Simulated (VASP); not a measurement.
# GaP (zincblende type) (F-43m) in VASP: a series of runs

GaP (zincblende type) is run at these levels: LDA; tasks: single point.

Program: VASP 6.6.1. These are calculated values, not measurements. Logs are shortened: lines on timing, memory, paths and dates and some standing lists are left out, and cuts for length are marked.

### 1 The cell of the first run

Symmetry: F-43m, No. 216, cubic system. The conventional cell has a = 4.417 Å, b = 4.417 Å, c = 4.417 Å, α = 90.00°, β = 90.00°, γ = 90.00°. Ga (site symmetry -43m) has 4 P at 1.91 Å within 2.5 Å. P (site symmetry -43m) has 4 Ga at 1.91 Å within 2.5 Å.

### 2 Single point, LDA (10.77 Å³/atom)

Contents of POSCAR:

```
GaP
1.0
    0.0000000000      2.2085202512      2.2085202512
    2.2085202512      0.0000000000      2.2085202512
    2.2085202512      2.2085202512      0.0000000000
Ga P
1 1
Direct
    0.0000000000      0.0000000000      0.0000000000
    0.2500000000      0.2500000000      0.2500000000
```

Contents of INCAR.step1:

```
ALGO     = Normal         # electronic algorithm
EDIFF    = 1E-6           # SCF threshold, eV
ENCUT    = 400            # plane-wave cutoff, eV
GGA_COMPAT= False        
ISIF     = 2              # what is computed and relaxed
ISMEAR   = -1             # smearing method
LASPH    = True           # aspherical terms in the spheres
LCHARG   = True           # write CHGCAR
LORBIT   = 11             # projections on sites
LREAL    = False          # projectors in reciprocal space
LWAVE    = False          # write WAVECAR
NBANDS   = 16             # bands
NEDOS    = 2001           # points of the DOS
NELM     = 120            # most SCF steps
PREC     = Accurate       # precision mode
SIGMA    = 0.1            # smearing width, eV
```

Contents of KPOINTS.step1:

```
k-points
0
Gamma
  13 13 13
```

Contents of INCAR.step2:

```
ALGO     = Normal         # electronic algorithm
EDIFF    = 1E-6           # SCF threshold, eV
ENCUT    = 400            # plane-wave cutoff, eV
GGA_COMPAT= False        
ICHARG   = 11             # starting density
ISIF     = 2              # what is computed and relaxed
ISMEAR   = -5             # smearing method
LASPH    = True           # aspherical terms in the spheres
LCHARG   = False          # write CHGCAR
LORBIT   = 11             # projections on sites
LREAL    = False          # projectors in reciprocal space
LWAVE    = False          # write WAVECAR
NBANDS   = 16             # bands
NEDOS    = 2001           # points of the DOS
NELM     = 120            # most SCF steps
PREC     = Accurate       # precision mode
SIGMA    = 0.1            # smearing width, eV
```

Contents of KPOINTS.step2:

```
k-points
0
Gamma
  20 20 20
```

Potentials or basis: VASP PAW LDA potentials, release 64 (Ga_d, P).

The run is started by

```
$ cat potpaw_LDA.64/Ga_d/POTCAR potpaw_LDA.64/P/POTCAR > POTCAR
$ cp INCAR.step1 INCAR
$ cp KPOINTS.step1 KPOINTS
$ mpirun -np 1 vasp_std > vasp.out
$ cp INCAR.step2 INCAR
$ cp KPOINTS.step2 KPOINTS
$ mpirun -np 1 vasp_std > vasp.out
```

OUTCAR:

```text
EDIFF = 1E-6
   ENCUT = 400
   ICHARG = 11
   ISIF = 2
   ISMEAR = -5
   LASPH = True
   LORBIT = 11
   LREAL = False
   NELM = 120
   PREC = Accurate

 ion  position               nearest neighbor table
   1  0.000  0.000  0.000-   2 1.91   2 1.91   2 1.91   2 1.91
   2  0.250  0.250  0.250-   1 1.91   1 1.91   1 1.91   1 1.91

  LATTYP: Found a face centered cubic cell.
 ALAT       =     4.4170405024

  Lattice vectors:

 A1 = (   0.0000000000,   2.2085202512,   2.2085202512)
 A2 = (   2.2085202512,   0.0000000000,   2.2085202512)
 A3 = (   2.2085202512,   2.2085202512,   0.0000000000)

Analysis of symmetry for initial positions (statically):
=====================================================================
 Subroutine PRICEL returns:
 Original cell was already a primitive cell.

 Routine SETGRP: Setting up the symmetry group for a
 face centered cubic supercell.

 Subroutine GETGRP returns: Found 24 space group operations
 (whereof 24 operations were pure point group operations)
 out of a pool of 48 trial point group operations.

The static configuration has the point symmetry T_d .

Analysis of symmetry for dynamics (positions and initial velocities):
=====================================================================
 Subroutine PRICEL returns:
 Original cell was already a primitive cell.

 Routine SETGRP: Setting up the symmetry group for a
 face centered cubic supercell.

 Subroutine GETGRP returns: Found 24 space group operations
 (whereof 24 operations were pure point group operations)
 out of a pool of 48 trial point group operations.

The dynamic configuration has the point symmetry T_d .

 Subroutine INISYM returns: Found 24 space group operations
 (whereof 24 operations are pure point group operations),
 and found     1 'primitive' translations

----------------------------------------------------------------------------------------

                                     Primitive cell

  volume of cell :      21.5444

  direct lattice vectors                    reciprocal lattice vectors
     0.000000000  2.208520251  2.208520251    -0.226395932  0.226395932  0.226395932
     2.208520251  0.000000000  2.208520251     0.226395932 -0.226395932  0.226395932
     2.208520251  2.208520251  0.000000000     0.226395932  0.226395932 -0.226395932

  length of vectors
     3.123319292  3.123319292  3.123319292     0.392129256  0.392129256  0.392129256

  position of ions in fractional coordinates (direct lattice)
     0.000000000  0.000000000  0.000000000
     0.250000000  0.250000000  0.250000000

  ion indices of the primitive-cell ions
   primitive index   ion index
                 1           1
                 2           2

----------------------------------------------------------------------------------------

 KPOINTS: k-points

Automatic generation of k-mesh.
 Grid dimensions read from file:
 generate k-points for:   20   20   20

 Generating k-lattice:

  Cartesian coordinates                     Fractional coordinates (reciprocal lattice)
    -0.011319797  0.011319797  0.011319797     0.050000000  0.000000000  0.000000000
     0.011319797 -0.011319797  0.011319797     0.000000000  0.050000000  0.000000000
     0.011319797  0.011319797 -0.011319797     0.000000000  0.000000000  0.050000000

  Length of vectors
     0.019606463  0.019606463  0.019606463

  Shift w.r.t. Gamma in fractional coordinates (k-lattice)
     0.000000000  0.000000000  0.000000000

 TETIRR: Found   1093 inequivalent tetrahedra from    48000

 Subroutine IBZKPT returns following result:
 ===========================================

 Found    256 irreducible k-points:

 Following reciprocal coordinates:
            Coordinates               Weight
  0.000000  0.000000  0.000000      1.000000
  0.050000  0.000000  0.000000      8.000000
  0.100000  0.000000  0.000000      8.000000
  0.150000  0.000000  0.000000      8.000000
  0.200000  0.000000  0.000000      8.000000
  0.250000  0.000000  0.000000      8.000000
[... 16 lines left out ...]
 -0.400000  0.050000  0.000000     24.000000
 -0.350000  0.050000  0.000000     24.000000
 [... further k-points ...]
   k-points           NKPTS =    256   k-points in BZ     NKDIM =    256   number of bands    NBANDS=     16
   number of dos      NEDOS =   2001   number of ions     NIONS =      2
   total plane-waves  NPLWV =   8000
   dimension x,y,z NGX =    20 NGY =   20 NGZ =   20
   dimension x,y,z NGXF=    40 NGYF=   40 NGZF=   40
   ions per type =               1   1
   NGX,Y,Z   is equivalent  to a cutoff of  10.65, 10.65, 10.65 a.u.
   NGXF,Y,Z  is equivalent  to a cutoff of  21.29, 21.29, 21.29 a.u.
 SYSTEM =  unknown system
   PREC   = accura    normal or accurate (medium, high low for compatibility)
   ISTART =      0    job   : 0-new  1-cont  2-samecut
   ICHARG =     11    charge: 1-file 2-atom 10-const
   ISPIN  =      1    spin polarized calculation?
   LNONCOLLINEAR =      F non collinear calculations
   LSORBIT =      F    spin-orbit coupling
   LASPH  =      T    aspherical Exc in radial PAW
   ENCUT  =  400.0 eV  29.40 Ry    5.42 a.u.   5.09  5.09  5.09*2*pi/ulx,y,z
   NELM   =    120;   NELMIN=  2; NELMDL=  0     # of ELM steps
   EDIFF  = 0.1E-05   stopping-criterion for ELM
   LREAL  =      F    real-space projection
   EDIFFG = 0.1E-04   stopping-criterion for IOM
   NSW    =      0    number of steps for IOM
   IBRION =     -1    ionic relax: 0-MD 1-quasi-New 2-CG
   NFREE  =      0    steps in history (QN), initial steepest desc. (CG)
   ISIF   =      2    stress and relaxation
   ISYM   =      2    0-nonsym 1-usesym 2-fastsym
   POTIM  = 0.5000    time-step for ionic-motion
   TEBEG  =    0.0;   TEEND  =   0.0 temperature during run
   PSTRESS=    0.0 pullay stress
   NELECT =      18.0000    total number of electrons
   NUPDOWN=      -1.0000    fix difference up-down
   EMIN   =  10.00;   EMAX   =-10.00  energy-range for DOS
   EFERMI =   0.00;   METHOD = LEGACY
   ISMEAR =    -5;   SIGMA  =   0.10  broadening in eV -4-tet -1-fermi 0-gaus
   EFERMI_NEDOS =   21; number of points for ismear=-14 and -15
   IALGO  =     38    algorithm
   IMIX   =      4    mixing-type and parameters
     AMIX     =   0.40;   BMIX     =  1.00
     AMIX_MAG =   1.60;   BMIX_MAG =  1.00
  volume/ion in A,a.u.               =      10.77        72.69
  Fermi-wavevector in a.u.,A,eV,Ry     =   1.541893  2.913756 32.346960  2.377435
  Thomas-Fermi vector in A             =   2.647775
   LORBIT       =     11    0 simple, 1 ext, 2 COOP (PROOUT), +10 PAW based schemes
   GGA     = CA    functional components
   LHFCALC =     F    Hartree Fock is set to
   AEXX    =    0.0000 exact exchange contribution
   IVDW    =     0    specifies the selected vdW correction
   LEPSILON=     F    determine dielectric tensor
   LRPA    =     F    only Hartree local field effects (RPA)
 non-spin polarized calculation
 Fermi weights with tetrahedron method with Bloechl corrections
  energy-cutoff  :      400.00
  volume of cell :       21.54
 maximum number of plane-waves:       400

 number of electron      18.0000013 magnetization

 Free energy of the ion-electron system (eV)
  ---------------------------------------------------
  ext. energy  EPLUGINS =         0.00000000
  ---------------------------------------------------
  free energy    TOTEN  =        -4.17842179 eV

  energy without entropy =       -4.17842179  energy(sigma->0) =       -4.17842179

 E-fermi :  13.5393     XC(G=0): -13.3052

 val. band max:       13.6931597919   @ k =   0.0500   0.0000   0.0000
 cond. band min:      13.4930691623   @ k =   0.4500   0.4000   0.0000
 fundamental gap:     -0.2000906296
 Fermi energy:        13.5392837648

 k-point     1 :       0.0000    0.0000    0.0000
  band No.  band energies     occupation
      1      -5.5817      2.00000
      2      -4.2112      2.00000
      3      -4.2112      2.00000
      4      -4.2112      2.00000
      5      -3.7367      2.00000
      6      -3.7367      2.00000
[... 8 lines left out ...]
     15      24.0546      0.00000
     16      25.5990      0.00000

 k-point     2 :       0.0500    0.0000    0.0000
  band No.  band energies     occupation
      1      -5.5359      2.00000
      2      -4.2068      2.00000
      3      -4.2068      2.00000
      4      -4.2038      2.00000
      5      -3.7372      2.00000
      6      -3.7372      2.00000
[... 8 lines left out ...]
     15      23.7582      0.00000
     16      25.7395      0.00000

 k-point     3 :       0.1000    0.0000    0.0000
  band No.  band energies     occupation
      1      -5.4049      2.00000
      2      -4.1941      2.00000
      3      -4.1941      2.00000
      4      -4.1751      2.00000
      5      -3.7381      2.00000
      6      -3.7381      2.00000
[... 8 lines left out ...]
     15      23.1737      0.00000
     16      25.9576      0.00000

 k-point     4 :       0.1500    0.0000    0.0000
  band No.  band energies     occupation
      1      -5.2120      2.00000
      2      -4.1754      2.00000
      3      -4.1754      2.00000
      4      -4.1010      2.00000
      5      -3.7388      2.00000
      6      -3.7388      2.00000
[... 8 lines left out ...]
     15      22.6786      0.00000
     16      25.9508      0.00000

 k-point     5 :       0.2000    0.0000    0.0000
  band No.  band energies     occupation
      1      -5.0099      2.00000
      2      -4.1538      2.00000
      3      -4.1538      2.00000
      4      -3.9288      2.00000
      5      -3.7372      2.00000
      6      -3.7372      2.00000
[... 8 lines left out ...]
     15      22.5089      0.00000
     16      25.9754      0.00000

 k-point     6 :       0.2500    0.0000    0.0000
  band No.  band energies     occupation
      1      -4.8641      2.00000
      2      -4.1331      2.00000
      3      -4.1331      2.00000
      4      -3.7318      2.00000
      5      -3.7318      2.00000
      6      -3.5926      2.00000
[... 8 lines left out ...]
     15      22.7988      0.00000
     16      26.3547      0.00000
[... 267 lines left out ...]
 k-point    21 :       0.5000    0.0500    0.0000
  band No.  band energies     occupation
      1      -4.7438      2.00000
      2      -4.0937      2.00000
      3      -4.0864      2.00000
      4      -3.6953      2.00000
      5      -3.6824      2.00000
      6      -0.4656      2.00000
[... 8 lines left out ...]
     15      27.0564      0.00000
     16      30.4225      0.00000

 k-point    22 :      -0.4500    0.0500    0.0000
  band No.  band energies     occupation
      1      -4.7437      2.00000
      2      -4.0934      2.00000
      3      -4.0874      2.00000
      4      -3.6904      2.00000
      5      -3.6896      2.00000
      6      -0.6242      2.00000
[... 8 lines left out ...]
     15      26.7853      0.00000
     16      30.2773      0.00000

 k-point    23 :      -0.4000    0.0500    0.0000
  band No.  band energies     occupation
      1      -4.7439      2.00000
      2      -4.0950      2.00000
      3      -4.0906      2.00000
      4      -3.7027      2.00000
      5      -3.6928      2.00000
      6      -1.3530      2.00000
[... 8 lines left out ...]
     15      26.2434      0.00000
     16      29.7335      0.00000

 k-point    24 :      -0.3500    0.0500    0.0000
  band No.  band energies     occupation
      1      -4.7488      2.00000
      2      -4.0996      2.00000
      3      -4.0971      2.00000
      4      -3.7189      2.00000
      5      -3.7012      2.00000
      6      -2.1305      2.00000
[... 8 lines left out ...]
     15      25.3627      0.00000
     16      28.7698      0.00000

 [... further k-points ...]

------------------------ aborting loop because EDIFF is reached ----------------------------------------

  FORCE on cell =-STRESS in cart. coord.  units (eV):
  Direction    XX          YY          ZZ          XY          YZ          ZX
  --------------------------------------------------------------------------------------
  -------------------------------------------------------------------------------------
  Total       25.5999522     25.5999522     25.5999522     -0.0000000     -0.0000000      0.0000000
  in kB     1903.7748410   1903.7748410   1903.7748410     -0.0000000     -0.0000000      0.0000000
  external PRESSURE =    1903.7748410 kB  Pullay stress =       0.0000000 kB

 VOLUME and BASIS-vectors are now :
 -----------------------------------------------------------------------------
  energy-cutoff  :      400.00
  volume of cell :       21.54
      direct lattice vectors                 reciprocal lattice vectors
     0.000000000  2.208520251  2.208520251    -0.226395932  0.226395932  0.226395932
     2.208520251  0.000000000  2.208520251     0.226395932 -0.226395932  0.226395932
     2.208520251  2.208520251  0.000000000     0.226395932  0.226395932 -0.226395932

 POSITION                                       TOTAL-FORCE (eV/Angst)
 -----------------------------------------------------------------------------------
      0.00000      0.00000      0.00000        -0.000000     -0.000000     -0.000000
      1.10426      1.10426      1.10426         0.000000      0.000000      0.000000
 -----------------------------------------------------------------------------------
    total drift:                                0.000007      0.000007      0.000006

  FREE ENERGIE OF THE ION-ELECTRON SYSTEM (eV)
  ---------------------------------------------------
  free  energy   TOTEN  =        -4.1784217928 eV

  energy  without entropy=       -4.1784217928  energy(sigma->0) =       -4.17842179

 total charge

# of ion       s       p       d       tot
------------------------------------------
    1        1.092   1.916  10.272  13.280
    2        1.062   2.036   0.000   3.099
--------------------------------------------------
tot          2.155   3.952  10.272  16.379
```

Wall time 38 s (1 thread of Intel Xeon 8481C, shared host); peak memory 0.17 GiB.

Results:

```yaml
Valence_electrons_inside_the_program's_atomic_spheres: Ga 13.28; P 3.10
```

[end of part 1 of 2]
